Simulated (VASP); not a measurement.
Wanted: the native input for a VASP 6.6.1 run.

| Property | Result |
| --- | --- |
| Task | single point |
| Functional | r2SCAN |
| Potentials or basis | VASP PAW PBE potentials, release 64 (Cu, I) |
| Cutoff | 520 eV |
| k mesh | 6 × 6 × 6 |
| Occupations | gaussian, width 0.01 eV |
| Spin | no spin polarisation |
| Dipole correction | no |
| Further INCAR settings | ALGO = Normal; EDIFF = 1e-06; NBANDS = 16 |

Crystal: CuI.

```
CELL_PARAMETERS angstrom
0.00000 2.86182 2.86182
2.86182 0.00000 2.86182
2.86182 2.86182 0.00000
ATOMIC_POSITIONS crystal
Cu 0.75000 0.75000 0.75000
I 0.00000 0.00000 0.00000
```

The input as run:

POSCAR

```
CuI
1.0
    0.0000000000      2.8618200513      2.8618200513
    2.8618200513      0.0000000000      2.8618200513
    2.8618200513      2.8618200513      0.0000000000
Cu I
1 1
Direct
    0.7500000000      0.7500000000      0.7500000000
    0.0000000000      0.0000000000      0.0000000000
```

INCAR.step1

```
SYSTEM = CuI
PREC = Accurate
ENCUT = 520
ISMEAR = 0
SIGMA = 0.01
LREAL = .False.
LASPH = .True.
NELM = 100
NBANDS = 16
GGA = PE
ALGO = Normal
EDIFF = 1E-4
LWAVE = .True.
LCHARG = .False.
```

INCAR.step2

```
SYSTEM = CuI
PREC = Accurate
ENCUT = 520
EDIFF = 1E-6
ISMEAR = 0
SIGMA = 0.01
LREAL = .False.
LASPH = .True.
NELM = 100
ALGO = Normal
ISIF = 2
LWAVE = .False.
LCHARG = .True.
METAGGA = R2SCAN
LMIXTAU = .True.
LELF = .True.
LVHAR = .True.
NBANDS = 16
ISTART = 1
```

KPOINTS

```
Automatic mesh
0
Gamma
  6 6 6
  0 0 0
```

Potentials or basis: VASP PAW PBE potentials, release 64 (Cu, I).

The run is started by

```sh
$ cat potpaw_PBE.64/Cu/POTCAR potpaw_PBE.64/I/POTCAR > POTCAR
$ cp INCAR.step1 INCAR
$ mpirun -np 1 vasp_std > vasp.out
$ cp INCAR.step2 INCAR
$ mpirun -np 1 vasp_std > vasp.out
```

It gave:

```json
{"Pressure": "9.9 GPa", "Band gap on the k mesh": "2.19 eV"}
```

Caveat: the cell stands under pressure; the PAW data sets were made with another functional, which shifts forces and pressure a little; spin-orbit coupling is left out, which moves the levels of the heavy elements.

Run time: 65 s on 1 thread of Intel Xeon 8481C, with other jobs on the host, peak memory 0.17 GiB.
